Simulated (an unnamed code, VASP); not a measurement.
BaHfO3 in VASP and in the unnamed code

```
Ba Hf O
1.0
     3.37319   -3.38562    0.00000
     3.37319    3.38562    0.00000
     0.00000    0.00000    4.58425
Ba Hf O
1 1 3
Direct
  0.50000 0.50000 0.50000
  0.00000 0.00000 0.50000
  0.00000 0.50000 0.50000
  0.50000 0.00000 0.50000
  0.50000 0.50000 0.00000
```

Alike in both runs: functional PBE; k mesh 3 × 3 × 3; occupations gaussian, width 0.15 eV; no spin polarisation.

The unnamed code relaxed the structure, and its values are those at the end. VASP's run is a single point on that final structure, the one shown.

```csv
,VASP,unnamed code
version,VASP 6.6.1,unnamed code
potentials or method,"VASP PAW PBE potentials, release 64 (Ba_sv, Hf_pv, O)","scalar-relativistic, plane waves, PAW"
plane-wave cutoff (eV),600,420
valence electrons in the cell,38,54
```

|  | VASP | unnamed code | unnamed code less VASP |
| --- | --- | --- | --- |
| gap on the k mesh at the Fermi level (eV) | none | none | - |
| pressure (GPa) | 2.2 | 0.2 | -2.00 |

A gap of «none» marks a metal or a gap that the smearing closes. VASP's potentials hold 38 valence electrons a cell and the unnamed code's 54, so a difference there can come from the potentials and not from the codes.

The k mesh is coarse, so the values compare programs but aren't converged. Spin-orbit coupling is off throughout.

How long it took:

- unnamed code: 18 s of wall time on 1 thread of an Intel Xeon Platinum 8259CL (Skylake/Cascade Lake), started by `dft run input.yaml --threads 1 --pin off --max-ram 2560MiB --backend cpu --events-out ev --progress --plain --runs-dir out`.

Each run was timed once on a shared host, so it is rough. The unnamed code's time covers its whole relaxation, of 7 steps. The unnamed code was a development build. These times show the scale of the cost.
